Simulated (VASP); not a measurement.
# Zn15GaO16 (a cell with a defect) in VASP: relaxation of the atoms with PBE

Aim: the relaxation of the atoms of Zn15GaO16 (a cell with a defect) with PBE.

Program: VASP 6.6.1. These are calculated values, not measurements. Logs are shortened: lines on timing, memory, paths and dates and some standing lists are left out, and cuts for length are marked.

## 1. The cell of the first run

The cell holds a defect, 32 atoms: a = 6.560 Å, b = 6.560 Å, c = 10.588 Å, α = 90.00°, β = 90.00°, γ = 120.00°.

## 2. Relaxation of the atoms, PBE

INCAR

```
SYSTEM = Zn15GaO16
  PREC = Accurate
  ENCUT = 520
  EDIFF = 1E-7
  ISMEAR = -1
  SIGMA = 0.01
  LREAL = Auto
  LASPH = .True.
  NELM = 120
  ALGO = Normal
  ISIF = 2
  LWAVE = .False.
  LCHARG = .False.
  GGA = PE
  IBRION = 2
  NSW = 100
  EDIFFG = -0.03
  NELECT = 288.0
  GGA_COMPAT = .False.
  NELMIN = 4
```

KPOINTS

```
Automatic mesh
0
Gamma
  1 1 1
  0.25 0.25 0.25
```

POSCAR

```
Zn15GaO16
1.0
    6.5598299100      0.0000000000      0.0000000000
   -3.2799149500      5.6809793400      0.0000000000
    0.0000000000      0.0000000000     10.5880970600
Zn O Ga
15 16 1
Direct
    0.3333333300      0.1666666700      0.2503066000
    0.1666666700      0.3333333300      0.0003066000
    0.3333333300      0.1666666700      0.7503066000
    0.1666666700      0.3333333300      0.5003066000
    0.3333333300      0.6666666700      0.2503066000
    0.1666666700      0.8333333300      0.0003066000
    0.3333333300      0.6666666700      0.7503066000
    0.1666666700      0.8333333300      0.5003066000
    0.8333333300      0.1666666700      0.2503066000
    0.6666666700      0.3333333300      0.0003066000
    0.8333333300      0.1666666700      0.7503066000
    0.8333333300      0.6666666700      0.2503066000
    0.6666666700      0.8333333300      0.0003066000
    0.8333333300      0.6666666700      0.7503066000
    0.6666666700      0.8333333300      0.5003066000
    0.3333333300      0.1666666700      0.4398484000
    0.1666666700      0.3333333300      0.1898484000
    0.3333333300      0.1666666700      0.9398484000
    0.1666666700      0.3333333300      0.6898484000
    0.3333333300      0.6666666700      0.4398484000
    0.1666666700      0.8333333300      0.1898484000
    0.3333333300      0.6666666700      0.9398484000
    0.1666666700      0.8333333300      0.6898484000
    0.8333333300      0.1666666700      0.4398484000
    0.6666666700      0.3333333300      0.1898484000
    0.8333333300      0.1666666700      0.9398484000
    0.6666666700      0.3333333300      0.6898484000
    0.8333333300      0.6666666700      0.4398484000
    0.6666666700      0.8333333300      0.1898484000
    0.8333333300      0.6666666700      0.9398484000
    0.6666666700      0.8333333300      0.6898484000
    0.6666666700      0.3333333300      0.5003066000
```

Potentials or basis: VASP PAW PBE potentials, release 64 (Zn, O, Ga_d).

The run is started by

```console
> cat potpaw_PBE.64/Zn/POTCAR potpaw_PBE.64/O/POTCAR potpaw_PBE.64/Ga_d/POTCAR > POTCAR
> mpirun -np 1 vasp_std > vasp.out
```

OUTCAR:

```text
SYSTEM = Zn15GaO16
   PREC = Accurate
   ENCUT = 520
   EDIFF = 1E-7
   ISMEAR = -1
   LREAL = Auto
   LASPH = .True.
   NELM = 120
   ISIF = 2
   GGA = PE
   IBRION = 2
   NSW = 100
   EDIFFG = -0.03
   NELECT = 288.0
   NELMIN = 4

 ion  position               nearest neighbor table
   1  0.333  0.167  0.250-  17 2.00  21 2.00  25 2.00  16 2.01
   2  0.167  0.333  0.000-  18 2.00  22 2.00  26 2.00  17 2.01
   3  0.333  0.167  0.750-  19 2.00  23 2.00  27 2.00  18 2.01
   4  0.167  0.333  0.500-  16 2.00  20 2.00  24 2.00  19 2.01
   5  0.333  0.667  0.250-  21 2.00  17 2.00  29 2.00  20 2.01
   6  0.167  0.833  0.000-  22 2.00  18 2.00  30 2.00  21 2.01
[... 24 lines left out ...]
  31  0.667  0.833  0.690-  14 2.00  11 2.00   7 2.00  15 2.01
  32  0.667  0.333  0.500-  24 2.00  28 2.00  16 2.00  27 2.01

  LATTYP: Found a hexagonal cell.
 ALAT       =     6.5598299100
 C/A-ratio  =     1.6140810364

  Lattice vectors:

 A1 = (   6.5598299100,   0.0000000000,   0.0000000000)
 A2 = (  -3.2799149500,   5.6809793400,   0.0000000000)
 A3 = (   0.0000000000,   0.0000000000,  10.5880970600)

Analysis of symmetry for initial positions (statically):
=====================================================================
 Subroutine PRICEL returns:
 Original cell was already a primitive cell.

 Routine SETGRP: Setting up the symmetry group for a
 hexagonal supercell.

 Subroutine GETGRP returns: Found  6 space group operations
 (whereof  6 operations were pure point group operations)
 out of a pool of 24 trial point group operations.

The static configuration has the point symmetry C_3v.

Analysis of symmetry for dynamics (positions and initial velocities):
=====================================================================
 Subroutine PRICEL returns:
 Original cell was already a primitive cell.

 Routine SETGRP: Setting up the symmetry group for a
 hexagonal supercell.

 Subroutine GETGRP returns: Found  6 space group operations
 (whereof  6 operations were pure point group operations)
 out of a pool of 24 trial point group operations.

The dynamic configuration has the point symmetry C_3v.

 Subroutine INISYM returns: Found  6 space group operations
 (whereof  6 operations are pure point group operations),
 and found     1 'primitive' translations

----------------------------------------------------------------------------------------
[... 135 lines left out ...]
   ISIF   =      2    stress and relaxation
   ISYM   =      2    0-nonsym 1-usesym 2-fastsym
   POTIM  = 0.5000    time-step for ionic-motion
   TEBEG  =    0.0;   TEEND  =   0.0 temperature during run
   PSTRESS=    0.0 pullay stress
   NELECT =     288.0000    total number of electrons
   NUPDOWN=      -1.0000    fix difference up-down
   EMIN   =  10.00;   EMAX   =-10.00  energy-range for DOS
   EFERMI =   0.00;   METHOD = LEGACY
   ISMEAR =    -1;   SIGMA  =   0.01  broadening in eV -4-tet -1-fermi 0-gaus
   EFERMI_NEDOS =   21; number of points for ismear=-14 and -15
   IALGO  =     38    algorithm
   IMIX   =      4    mixing-type and parameters
     AMIX     =   0.40;   BMIX     =  1.00
     AMIX_MAG =   1.60;   BMIX_MAG =  1.00
  volume/ion in A,a.u.               =      12.33        83.21
  Fermi-wavevector in a.u.,A,eV,Ry     =   1.473990  2.785436 29.560635  2.172645
  Thomas-Fermi vector in A             =   2.588816
   LORBIT       =      0    0 simple, 1 ext, 2 COOP (PROOUT), +10 PAW based schemes
   GGA     = PE    functional components
   LHFCALC =     F    Hartree Fock is set to
   AEXX    =    0.0000 exact exchange contribution
   IVDW    =     0    specifies the selected vdW correction
   LEPSILON=     F    determine dielectric tensor
   LRPA    =     F    only Hartree local field effects (RPA)
 conjugate gradient relaxation of ions
 non-spin polarized calculation
  energy-cutoff  :      520.00
  volume of cell :      394.58
 maximum number of plane-waves:     10629
 NGX is ok and might be reduce to    48
   NGX = 25   NGY = 25   NGZ = 39

--------------------------------------- Ionic step        1  -------------------------------------------

 number of electron     288.0000226 magnetization

 Free energy of the ion-electron system (eV)
  ---------------------------------------------------
  ext. energy  EPLUGINS =         0.00000000
  ---------------------------------------------------
  free energy    TOTEN  =      -149.08936375 eV

  energy without entropy =     -149.08936375  energy(sigma->0) =     -149.08936375

------------------------ aborting loop because EDIFF is reached ----------------------------------------

  FORCE on cell =-STRESS in cart. coord.  units (eV):
  Direction    XX          YY          ZZ          XY          YZ          ZX
  --------------------------------------------------------------------------------------
  -------------------------------------------------------------------------------------
  Total       -9.3617760     -9.3617760     -5.4843659     -0.0000000      0.0000000     -0.0000000
  in kB      -38.0132608    -38.0132607    -22.2691326     -0.0000000      0.0000000     -0.0000000
  external PRESSURE =     -32.7652180 kB  Pullay stress =       0.0000000 kB
[... 449 lines left out ...]
--------------------------------------- Ionic step        8  -------------------------------------------

 number of electron     288.0000109 magnetization

 Free energy of the ion-electron system (eV)
  ---------------------------------------------------
  ext. energy  EPLUGINS =         0.00000000
  ---------------------------------------------------
  free energy    TOTEN  =      -149.56721191 eV

  energy without entropy =     -149.56721191  energy(sigma->0) =     -149.56721191

 E-fermi :   0.9228     XC(G=0): -10.7152

 val. band max:        0.6684808961   @ k =   0.2500   0.2500   0.2500
 cond. band min:       3.8475897023   @ k =   0.2500   0.2500   0.2500
 fundamental gap:      3.1791088062
 Fermi energy:         0.9228040884

 k-point     1 :       0.2500    0.2500    0.2500
  band No.  band energies     occupation
      1     -17.0769      2.00000
      2     -16.8622      2.00000
      3     -16.7694      2.00000
      4     -16.7006      2.00000
      5     -16.3761      2.00000
      6     -16.3033      2.00000
[... 148 lines left out ...]
    155       7.6548      0.00000
    156       7.8775      0.00000
 [bands above 156 left out]

------------------------ aborting loop because EDIFF is reached ----------------------------------------

  FORCE on cell =-STRESS in cart. coord.  units (eV):
  Direction    XX          YY          ZZ          XY          YZ          ZX
  --------------------------------------------------------------------------------------
  -------------------------------------------------------------------------------------
  Total       -8.2846925     -8.2846925     -5.6503793     -0.0000000      0.0000000      0.0000000
  in kB      -33.6397900    -33.6397899    -22.9432261     -0.0000000      0.0000000      0.0000000
  external PRESSURE =     -30.0742687 kB  Pullay stress =       0.0000000 kB
[... 47 lines left out ...]
  FREE ENERGIE OF THE ION-ELECTRON SYSTEM (eV)
  ---------------------------------------------------
  free  energy   TOTEN  =      -149.5672119133 eV

  energy  without entropy=     -149.5672119133  energy(sigma->0) =     -149.56721191

 reached required accuracy - stopping structural energy minimisation
```

Run time: 42 min. Hardware: 1 thread of Intel Xeon 8259CL, shared host; peak memory 0.56 GiB.

Results:

```
Free energy                  : -149.5672 eV
Energy gained by relaxing    : 14.9 meV/atom
Ionic steps                  : 8
Largest force after relaxing : 0.026 eV/Å
```

Forces in eV/Å, atoms in the order of the input:
```
Zn  -0.002 -0.001 -0.001
Zn   0.000 -0.011  0.005
Zn  -0.005 -0.003 -0.002
Zn   0.000  0.013  0.005
Zn   0.000  0.000 -0.016
Zn  -0.010  0.005  0.005
Zn   0.000  0.000  0.020
Zn   0.011 -0.006  0.005
Zn   0.002 -0.001 -0.001
Zn   0.000  0.000 -0.008
Zn   0.005 -0.003 -0.002
Zn   0.000  0.002 -0.001
Zn   0.010  0.005  0.005
Zn   0.000  0.006 -0.002
Zn  -0.011 -0.006  0.005
O    0.001  0.001 -0.001
O    0.000 -0.006 -0.003
O    0.000  0.000 -0.001
O    0.000 -0.003 -0.001
O    0.000  0.000 -0.008
O   -0.005  0.003 -0.003
O    0.000  0.000  0.026
O   -0.003  0.001 -0.001
O   -0.001  0.001 -0.001
O    0.000  0.000  0.001
O    0.000  0.000 -0.001
O    0.000  0.000 -0.011
O    0.000 -0.002 -0.001
O    0.005  0.003 -0.003
O    0.000  0.000 -0.001
O    0.003  0.001 -0.001
Ga   0.000  0.000 -0.005
```

The path:
| step | energy change (eV) | largest force (eV/Å) | pressure (GPa) |
| --- | --- | --- | --- |
| 1 | 0.0000 | 1.8815 | -3.28 |
| 2 | -0.4585 | 0.3084 | -3.05 |
| 3 | -0.4597 | 0.2364 | -3.04 |
| 4 | -0.4763 | 0.0625 | -2.99 |
| 5 | -0.4763 | 0.0624 | -2.99 |
| 6 | -0.4774 | 0.0393 | -3.00 |
| 7 | -0.4775 | 0.0511 | -3.01 |
| 8 | -0.4778 | 0.0262 | -3.01 |

Final structure:
```
Zn O Ga
1.0
     6.55983    0.00000    0.00000
    -3.27991    5.68098    0.00000
     0.00000    0.00000   10.58810
Zn O Ga
15 16 1
Direct
  0.33345 0.16673 0.24561
  0.16693 0.33386 0.99973
  0.32967 0.16483 0.75174
  0.16879 0.33759 0.50158
  0.33333 0.66667 0.24821
  0.16693 0.83307 0.99973
  0.33333 0.66667 0.75158
  0.16879 0.83121 0.50158
  0.83327 0.16673 0.24561
  0.66667 0.33333 0.00017
  0.83517 0.16483 0.75174
  0.83327 0.66655 0.24561
  0.66614 0.83307 0.99973
  0.83517 0.67033 0.75174
  0.66241 0.83121 0.50158
  0.34797 0.17398 0.44348
  0.16628 0.33255 0.19202
  0.33420 0.16710 0.93988
  0.16673 0.33347 0.68926
  0.33333 0.66667 0.43928
  0.16628 0.83372 0.19202
  0.33333 0.66667 0.94072
  0.16673 0.83327 0.68926
  0.82602 0.17398 0.44348
  0.66667 0.33333 0.19179
  0.83290 0.16710 0.93988
  0.66667 0.33333 0.68027
  0.82602 0.65203 0.44348
  0.66745 0.83372 0.19202
  0.83290 0.66580 0.93988
  0.66653 0.83327 0.68926
  0.66667 0.33333 0.50059
```

Levels at points of the mesh, in eV from the Fermi level:
```csv
k point,band 141,band 142,band 143,band 144,band 145,band 146,band 147,band 148
"(0.25, 0.25, 0.25)",-0.61,-0.57,-0.33,-0.25,2.92,3.84,4.23,4.36
```

Caveat: the k points lie up to 1.11 Å⁻¹ apart, too coarse for converged energies, forces and pressures; the cell carries a net charge on a neutralising background, which shifts energy and pressure; the cell is charged against a uniform background, so pressure and absolute levels hang on convention.
